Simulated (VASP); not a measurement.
A run of VASP 6.6.1 is set up as follows.

The input INCAR:

```
ALGO     = Normal         # electronic algorithm
DIPOL    = 0.5 0.5 0.364
EDIFF    = 1E-6           # SCF threshold, eV
ENCUT    = 520            # plane-wave cutoff, eV
GGA      = PE             # functional
GGA_COMPAT= F            
IDIPOL   = 3            
ISIF     = 2              # what is computed and relaxed
ISMEAR   = 0              # smearing method
IVDW     = 12             # dispersion correction
LASPH    = T              # aspherical terms in the spheres
LCHARG   = F              # write CHGCAR
LDIPOL   = T            
LREAL    = F              # projectors in reciprocal space
LWAVE    = F              # write WAVECAR
NBANDS   = 50             # bands
NELM     = 120            # most SCF steps
NELMDL   = -8           
PREC     = Accurate       # precision mode
SIGMA    = 0.05           # smearing width, eV
```

KPOINTS

```
k-points
0
Gamma
  7 7 1
```

POSCAR

```
SnO
1.0
    3.8201631401      0.0000000000      0.0000000000
    0.0000000000      3.8201631401      0.0000000000
    0.0000000000      0.0000000000     22.2260824966
Sn O
4 4
Direct
    0.7500000000      0.2500000000      0.2024648294
    0.2500000000      0.7500000000      0.3080390395
    0.7500000000      1.2500000000      0.4193189710
    0.2500000000      1.7500000000      0.5248961559
    0.2500000000      0.2500000000      0.2553064223
    0.7500000000      0.7500000000      0.2553090451
    0.2500000000      1.2500000000      0.4720404207
    0.7500000000      1.7500000000      0.4720430153
```

Potentials or basis: VASP PAW PBE potentials, release 64 (Sn_d, O).

Run with:

```console
$ cat potpaw_PBE.64/Sn_d/POTCAR potpaw_PBE.64/O/POTCAR > POTCAR
$ mpirun -np 1 vasp_std > vasp.out
```

Question: What does it give for the largest force?

Answer: 0.098 eV/Å.

Question: Predict the band gap on the k mesh.

Answer: 1.24 eV (least direct gap 2.18 eV).

Forces in eV/Å, atoms in the order of the input:
```
Sn   0.000  0.000 -0.098
Sn   0.000  0.000  0.091
Sn   0.000  0.000 -0.093
Sn   0.000  0.000  0.095
O    0.000  0.000  0.005
O    0.000  0.000  0.005
O    0.000  0.000 -0.002
O    0.000  0.000 -0.002
```

Caveat: the cell differs from its parent crystal (layers slid over each other, then relaxed in part); spin-orbit coupling is left out, which moves the levels of the heavy elements.

Run time: the PBE+D3(BJ) single point behind this (8 atoms in its input) took 5.2 min (wall time) on one MPI rank of virtual AMD Turin. The host was shared with other jobs.
